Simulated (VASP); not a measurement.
Input of a VASP 6.6.1 run:

Contents of INCAR:

```
ALGO     = Normal         # electronic algorithm
EDIFF    = 1E-6           # SCF threshold, eV
ENCUT    = 500            # plane-wave cutoff, eV
GGA      = PE             # functional
GGA_COMPAT= False        
ISIF     = 2              # what is computed and relaxed
ISMEAR   = 0              # smearing method
LASPH    = True           # aspherical terms in the spheres
LCHARG   = False          # write CHGCAR
LREAL    = False          # projectors in reciprocal space
LWAVE    = False          # write WAVECAR
NBANDS   = 18             # bands
NELM     = 120            # most SCF steps
PREC     = Accurate       # precision mode
SIGMA    = 0.1            # smearing width, eV
```

The input KPOINTS:

```
k-points
0
Gamma
  9 9 8
```

Contents of POSCAR:

```
KAl4
1.0
    5.4328977370      0.0000000000      0.0000000000
   -2.7164488685      4.7050274564      0.0000000000
    0.0000000000      0.0000000000      5.2231536916
K Al
1 4
Direct
    0.0000000000      0.0000000000      0.0000000000
    0.3333333333      0.6666666667      0.0000000000
    0.6666666667      0.3333333333      0.0000000000
    0.3333333333      0.6666666667      0.5000000000
    0.6666666667      0.3333333333      0.5000000000
```

Potentials or basis: VASP PAW PBE potentials, release 64 (K_sv, Al).

Launch:

```bash
$ cat potpaw_PBE.64/K_sv/POTCAR potpaw_PBE.64/Al/POTCAR > POTCAR
$ mpirun -np 1 vasp_std > vasp.out
```

**Question.** Predict the pressure.

**Answer.** 0.0 GPa.

**Question.** Estimate the band gap on the k mesh.

**Answer.** Zero (an odd number of electrons rules out a gap without spin polarisation).

Stress tensor (GPa, compression positive):
```
 0.05  0.00  0.00
 0.00  0.05  0.00
 0.00  0.00 -0.03
```

Timing: the PBE single point behind this (5 atoms in its input) needed 99 s of wall time on one MPI rank of Intel Xeon (Emerald Rapids). The host was shared, so the time is rough.
